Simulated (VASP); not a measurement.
# TiSe (Pm-3m) in VASP: settings compared

The runs below take TiSe through single point, relaxation of cell and atoms, with PBE, PBE+D3(BJ).

Program: VASP 6.6.1. These are calculated values, not measurements. Logs are shortened: lines on timing, memory, paths and dates and some standing lists are left out, and cuts for length are marked.

### 1 The cell of the first run

It takes space group Pm-3m (No. 221, cubic). The conventional cell has a = 3.203 Å, b = 3.203 Å, c = 3.203 Å, α = 90.00°, β = 90.00°, γ = 90.00°. Within 3.7 Å of Ti (site symmetry m-3m) lie 8 Se at 2.77 Å and 6 Ti at 3.20 Å. Within 3.7 Å of Se (site symmetry m-3m) lie 8 Ti at 2.77 Å and 6 Se at 3.20 Å.

### 2 Single point, PBE

The input, INCAR:

```
PREC = Accurate
ENCUT = 500
EDIFF = 1E-6
ISMEAR = -1
SIGMA = 0.05
LREAL = False
LASPH = True
NELM = 120
ALGO = Normal
ISIF = 2
LWAVE = False
LCHARG = False
GGA = PE
NBANDS = 16
GGA_COMPAT = False
```

The input, KPOINTS:

```
regular mesh
0
Gamma
  8 8 8
```

The input, POSCAR:

```
TiSe
1.0
    3.2027892032      0.0000000000      0.0000000000
    0.0000000000      3.2027892032      0.0000000000
    0.0000000000      0.0000000000      3.2027892032
Ti Se
1 1
Direct
    0.0000000000      0.0000000000      0.0000000000
    0.5000000000      0.5000000000      0.5000000000
```

Potentials or basis: VASP PAW PBE potentials, release 64 (Ti_sv, Se).

The run is started by

```
$ cat potpaw_PBE.64/Ti_sv/POTCAR potpaw_PBE.64/Se/POTCAR > POTCAR
$ mpirun -np 1 vasp_std > vasp.out
```

OUTCAR:

```text
PREC = Accurate
   ENCUT = 500
   EDIFF = 1E-6
   ISMEAR = -1
   LREAL = False
   LASPH = True
   NELM = 120
   ISIF = 2
   GGA = PE

 ion  position               nearest neighbor table
   1  0.000  0.000  0.000-   2 2.77   2 2.77   2 2.77   2 2.77   2 2.77   2 2.77   2 2.77   2 2.77

   2  0.500  0.500  0.500-   1 2.77   1 2.77   1 2.77   1 2.77   1 2.77   1 2.77   1 2.77   1 2.77

  LATTYP: Found a simple cubic cell.
 ALAT       =     3.2027892032

  Lattice vectors:

 A1 = (   3.2027892032,   0.0000000000,   0.0000000000)
 A2 = (   0.0000000000,   3.2027892032,   0.0000000000)
 A3 = (   0.0000000000,   0.0000000000,   3.2027892032)

Analysis of symmetry for initial positions (statically):
=====================================================================
 Subroutine PRICEL returns:
 Original cell was already a primitive cell.

 Routine SETGRP: Setting up the symmetry group for a
 simple cubic supercell.

 Subroutine GETGRP returns: Found 48 space group operations
 (whereof 48 operations were pure point group operations)
 out of a pool of 48 trial point group operations.

The static configuration has the point symmetry O_h .

Analysis of symmetry for dynamics (positions and initial velocities):
=====================================================================
 Subroutine PRICEL returns:
 Original cell was already a primitive cell.

 Routine SETGRP: Setting up the symmetry group for a
 simple cubic supercell.

 Subroutine GETGRP returns: Found 48 space group operations
 (whereof 48 operations were pure point group operations)
 out of a pool of 48 trial point group operations.

The dynamic configuration has the point symmetry O_h .

 Subroutine INISYM returns: Found 48 space group operations
 (whereof 48 operations are pure point group operations),
 and found     1 'primitive' translations

----------------------------------------------------------------------------------------

                                     Primitive cell

  volume of cell :      32.8538

  direct lattice vectors                    reciprocal lattice vectors
     3.202789203  0.000000000  0.000000000     0.312227854  0.000000000  0.000000000
     0.000000000  3.202789203  0.000000000     0.000000000  0.312227854  0.000000000
     0.000000000  0.000000000  3.202789203     0.000000000  0.000000000  0.312227854

  length of vectors
[... 81 lines left out ...]
   NELM   =    120;   NELMIN=  2; NELMDL= -5     # of ELM steps
   EDIFF  = 0.1E-05   stopping-criterion for ELM
   LREAL  =      F    real-space projection
   EDIFFG = 0.1E-04   stopping-criterion for IOM
   NSW    =      0    number of steps for IOM
   IBRION =     -1    ionic relax: 0-MD 1-quasi-New 2-CG
   NFREE  =      0    steps in history (QN), initial steepest desc. (CG)
   ISIF   =      2    stress and relaxation
   ISYM   =      2    0-nonsym 1-usesym 2-fastsym
   POTIM  = 0.5000    time-step for ionic-motion
   TEBEG  =    0.0;   TEEND  =   0.0 temperature during run
   PSTRESS=    0.0 pullay stress
   NELECT =      18.0000    total number of electrons
   NUPDOWN=      -1.0000    fix difference up-down
   EMIN   =  10.00;   EMAX   =-10.00  energy-range for DOS
   EFERMI =   0.00;   METHOD = LEGACY
   ISMEAR =    -1;   SIGMA  =   0.05  broadening in eV -4-tet -1-fermi 0-gaus
   EFERMI_NEDOS =   21; number of points for ismear=-14 and -15
   IALGO  =     38    algorithm
   IMIX   =      4    mixing-type and parameters
     AMIX     =   0.40;   BMIX     =  1.00
     AMIX_MAG =   1.60;   BMIX_MAG =  1.00
  volume/ion in A,a.u.               =      16.43       110.85
  Fermi-wavevector in a.u.,A,eV,Ry     =   1.339586  2.531451 24.415532  1.794491
  Thomas-Fermi vector in A             =   2.467966
   LORBIT       =      0    0 simple, 1 ext, 2 COOP (PROOUT), +10 PAW based schemes
   GGA     = PE    functional components
   LHFCALC =     F    Hartree Fock is set to
   AEXX    =    0.0000 exact exchange contribution
   IVDW    =     0    specifies the selected vdW correction
   LEPSILON=     F    determine dielectric tensor
   LRPA    =     F    only Hartree local field effects (RPA)
 non-spin polarized calculation
  energy-cutoff  :      500.00
  volume of cell :       32.85
 maximum number of plane-waves:       856
 NGX is ok and might be reduce to    24
   NGX = 11   NGY = 11   NGZ = 11

 number of electron      17.9999992 magnetization

 Free energy of the ion-electron system (eV)
  ---------------------------------------------------
  ext. energy  EPLUGINS =         0.00000000
  ---------------------------------------------------
  free energy    TOTEN  =       -13.03818111 eV

  energy without entropy =      -13.03170589  energy(sigma->0) =      -13.03494350

 E-fermi :   9.1975     XC(G=0): -11.6328

 val. band max:        9.1597268319   @ k =   0.5000   0.5000   0.0000
 cond. band min:       9.1996835384   @ k =   0.2500   0.2500   0.2500
 fundamental gap:      0.0399567066
 Fermi energy:         9.1974882003

 k-point     1 :       0.0000    0.0000    0.0000
  band No.  band energies     occupation
      1     -48.1876      2.00000
      2     -24.3955      2.00000
      3     -24.3955      2.00000
      4     -24.3955      2.00000
      5      -6.7025      2.00000
      6       7.3911      2.00000
[... 433 lines left out ...]
      3     -24.5062      2.00000
      4     -24.3895      2.00000
      5      -4.4926      2.00000
      6       2.8450      2.00000
[... 8 lines left out ...]
     15      17.5228      0.00000
     16      17.8323      0.00000

 [... further k-points ...]

------------------------ aborting loop because EDIFF is reached ----------------------------------------

  FORCE on cell =-STRESS in cart. coord.  units (eV):
  Direction    XX          YY          ZZ          XY          YZ          ZX
  --------------------------------------------------------------------------------------
  -------------------------------------------------------------------------------------
  Total        0.0364677      0.0364677      0.0364677      0.0000000      0.0000000      0.0000000
  in kB        1.7784181      1.7784181      1.7784181      0.0000000      0.0000000      0.0000000
  external PRESSURE =       1.7784181 kB  Pullay stress =       0.0000000 kB

 VOLUME and BASIS-vectors are now :
 -----------------------------------------------------------------------------
  energy-cutoff  :      500.00
  volume of cell :       32.85
      direct lattice vectors                 reciprocal lattice vectors
     3.202789203  0.000000000  0.000000000     0.312227854  0.000000000  0.000000000
     0.000000000  3.202789203  0.000000000     0.000000000  0.312227854  0.000000000
     0.000000000  0.000000000  3.202789203     0.000000000  0.000000000  0.312227854

 POSITION                                       TOTAL-FORCE (eV/Angst)
 -----------------------------------------------------------------------------------
      0.00000      0.00000      0.00000         0.000000      0.000000      0.000000
      1.60139      1.60139      1.60139         0.000000      0.000000      0.000000
 -----------------------------------------------------------------------------------
    total drift:                                0.000000      0.000000      0.000000

  FREE ENERGIE OF THE ION-ELECTRON SYSTEM (eV)
  ---------------------------------------------------
  free  energy   TOTEN  =       -13.0381811113 eV

  energy  without entropy=      -13.0317058921  energy(sigma->0) =      -13.03494350
```

OSZICAR:

```text
N       E                     dE             d eps       ncg     rms          rms(c)
DAV:   1     0.134046824302E+03    0.13405E+03   -0.87120E+03  1120   0.118E+03
DAV:   2    -0.643132595724E+01   -0.14048E+03   -0.13539E+03  1200   0.316E+02
DAV:   3    -0.143205918101E+02   -0.78893E+01   -0.77945E+01  1536   0.742E+01
DAV:   4    -0.145230624830E+02   -0.20247E+00   -0.20173E+00  1344   0.111E+01
DAV:   5    -0.145286555325E+02   -0.55930E-02   -0.55929E-02  1416   0.171E+00    0.970E+00
DAV:   6    -0.131268613248E+02    0.14018E+01   -0.69191E+00  1208   0.270E+01    0.336E+00
DAV:   7    -0.130468843237E+02    0.79977E-01   -0.52208E-01  1240   0.822E+00    0.226E+00
DAV:   8    -0.130495482372E+02   -0.26639E-02   -0.15024E-01  1440   0.358E+00    0.879E-01
DAV:   9    -0.130383099544E+02    0.11238E-01   -0.52486E-02  1216   0.255E+00    0.180E-01
DAV:  10    -0.130383749052E+02   -0.64951E-04   -0.12071E-03  1264   0.315E-01    0.187E-01
DAV:  11    -0.130382066720E+02    0.16823E-03   -0.12545E-03  1368   0.329E-01    0.358E-02
DAV:  12    -0.130381861619E+02    0.20510E-04   -0.97267E-05  1392   0.981E-02    0.198E-02
DAV:  13    -0.130381818147E+02    0.43472E-05   -0.91535E-06  1424   0.318E-02    0.631E-03
DAV:  14    -0.130381811113E+02    0.70342E-06   -0.17961E-06   880   0.132E-02
   1 F= -.13038181E+02 E0= -.13034944E+02  d E =-.647522E-02
```

Wall time 22 s (1 thread of Intel Xeon (Emerald Rapids), shared host); peak memory 0.14 GiB.

What came out:

* Free energy: -13.0382 eV
* Pressure: 0.2 GPa
* Band gap on the k mesh: zero (bands 9 and 10 overlap by 3.92 eV)

Levels at points of the mesh, in eV from the Fermi level:
| k point | band 7 | band 8 | band 9 | band 10 | band 11 | band 12 |
| --- | --- | --- | --- | --- | --- | --- |
| (0.00, 0.00, 0.00) | -1.81 | -1.67 | -1.67 | -1.67 | 1.33 | 1.33 |
| (0.50, 0.00, 0.00) | -2.51 | -2.51 | -0.97 | 1.51 | 2.03 | 3.59 |
| (0.50, 0.50, 0.00) | -5.98 | -1.85 | -0.04 | 0.27 | 0.27 | 0.96 |
| (0.50, 0.50, 0.50) | -6.24 | -6.24 | 2.25 | 2.25 | 2.41 | 2.41 |

### 3 Relaxation of cell and atoms, PBE+D3(BJ)

The input, INCAR:

```
ALGO     = Normal         # electronic algorithm
EDIFF    = 1E-7           # SCF threshold, eV
EDIFFG   = -0.01          # ionic threshold
ENCUT    = 500            # plane-wave cutoff, eV
GGA      = PE             # functional
GGA_COMPAT= False        
IBRION   = 2              # ionic algorithm
ISIF     = 3              # what is computed and relaxed
ISMEAR   = -1             # smearing method
IVDW     = 12             # dispersion correction
LASPH    = True           # aspherical terms in the spheres
LCHARG   = False          # write CHGCAR
LREAL    = False          # projectors in reciprocal space
LWAVE    = False          # write WAVECAR
NELM     = 120            # most SCF steps
NELMIN   = 4            
NSW      = 60             # ionic steps
PREC     = Accurate       # precision mode
SIGMA    = 0.05           # smearing width, eV
```

The input, KPOINTS:

```
k-points
0
Gamma
  8 8 8
```

The input, POSCAR:

```
TiSe
1.0
    3.2035900000      0.0000000000      0.0000000000
    0.0000000000      3.2035900000      0.0000000000
    0.0000000000      0.0000000000      3.2035900000
Ti Se
1 1
Direct
    0.0000000000      0.0000000000      0.0000000000
    0.5000000000      0.5000000000      0.5000000000
```

Potentials or basis: VASP PAW PBE potentials, release 64 (Ti_sv, Se).

The run is started by

```
$ cat potpaw_PBE.64/Ti_sv/POTCAR potpaw_PBE.64/Se/POTCAR > POTCAR
$ mpirun -np 1 vasp_std > vasp.out
```

Wall time 30 s (1 thread of Intel Xeon 8481C, shared host); peak memory 0.16 GiB.

It converged, with:

| Quantity | Value |
| --- | --- |
| Free energy | -14.2240 eV |
| Relaxed volume | 15.65 Å³/atom |
| Relaxed cell | a = 3.152 Å, b = 3.152 Å, c = 3.152 Å, α = 90.00°, β = 90.00°, γ = 90.00° |
| Space group after relaxing (to 0.1 Å) | Pm-3m (No. 221) |
| Energy gained by relaxing | 14.8 meV/atom |
| Ionic steps | 3 |
| Pressure after relaxing | 0.0 GPa |
| Band gap on the k mesh | zero (bands 9 and 10 overlap by 4.09 eV) |
| Dispersion energy per atom | -0.608 eV |

The path:
```
step  energy change (eV)  largest force (eV/Å)  pressure (GPa)  volume (Å³)
   1              0.0000                0.0000           -5.74        32.88
   2             -0.0114                0.0000            5.28        30.15
   3             -0.0296                0.0000           -0.02        31.30
```

Final structure:
```
Ti Se
1.0
     3.15163    0.00000    0.00000
     0.00000    3.15163    0.00000
     0.00000    0.00000    3.15163
Ti Se
1 1
Direct
  0.00000 0.00000 0.00000
  0.50000 0.50000 0.50000
```

Levels at points of the mesh, in eV from the Fermi level:
```
           k point  band 6  band 7  band 8  band 9  band 10  band 11  band 12  band 13
(0.00, 0.00, 0.00)   -1.96   -1.96   -1.66   -1.66    -1.66     1.42     1.42     1.42
(0.50, 0.00, 0.00)   -8.25   -2.60   -2.60   -1.04     1.62     2.20     3.88     3.88
(0.50, 0.50, 0.00)   -6.19   -6.19   -1.96    0.07     0.27     0.27     1.11     2.36
(0.50, 0.50, 0.50)   -6.54   -6.54   -6.54    2.43     2.43     2.47     2.47     2.47
```

The gap in the log of VASP goes by the Fermi energy; the results here count the filled bands.